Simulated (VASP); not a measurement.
Write the native input for VASP 6.6.1 that does the following.

| Quantity | Value |
| --- | --- |
| Task | relaxation of cell and atoms |
| Functional | LDA |
| Potentials or basis | VASP PAW LDA potentials, release 64 (Ta_pv, N) |
| Cutoff | 600 eV |
| k mesh | 16 × 16 × 16 |
| Occupations | gaussian, width 0.1 eV |
| Spin | no spin polarisation |
| Dipole correction | no |
| Further INCAR settings | ALGO = Normal; EDIFF = 1e-07; IBRION = 2; EDIFFG = -0.002; NSW = 100; ISIF = 3 |

The structure of TaN lies in POSCAR:

```
TaN
1.0
    0.0000000000      2.1747615136      2.1747615136
    2.1747615136      0.0000000000      2.1747615136
    2.1747615136      2.1747615136      0.0000000000
Ta N
1 1
Direct
    0.0000000000      0.0000000000      0.0000000000
    0.5000000000      0.5000000000      0.5000000000
```

The input as run:

INCAR

```
SYSTEM = TaN
ALGO = Normal ; EDIFF = 1E-7
EDIFFG = -0.002 ; ENCUT = 600
GGA_COMPAT = .FALSE. ; IBRION = 2
ISIF = 3 ; ISMEAR = 0
LASPH = .TRUE. ; LCHARG = .FALSE.
LREAL = .FALSE. ; LWAVE = .FALSE.
NELM = 120 ; NELMIN = 4
NSW = 100 ; PREC = Accurate
SIGMA = 0.1
```

KPOINTS

```
k-points
0
G
  16 16 16
  0 0 0
```

Potentials or basis: VASP PAW LDA potentials, release 64 (Ta_pv, N).

Command:

```bash
$ cat potpaw_LDA.64/Ta_pv/POTCAR potpaw_LDA.64/N/POTCAR > POTCAR
$ mpirun -np 1 vasp_std > vasp.out
```

Results of the run:

```yaml
Relaxed_volume: 10.33 Å³/atom
Relaxed_cell: a = 3.080 Å, b = 3.080 Å, c = 3.080 Å, α = 60.00°, β = 60.00°, γ = 60.00°
Space_group_after_relaxing_to_0.1_Å: Fm-3m (No. 225)
Energy_gained_by_relaxing: 0.3 meV/atom
Ionic_steps: 3
Pressure_after_relaxing: 0.0 GPa
Band_gap_on_the_k_mesh: zero (bands 8 and 9 overlap by 4.18 eV)
```

Caveat: the highest band is partly filled, so the run has too few bands; spin-orbit coupling is left out, which moves the levels of the heavy elements.

Run time: 120 s on 1 thread of Intel Xeon 8481C, with other jobs on the host, peak memory 0.19 GiB.
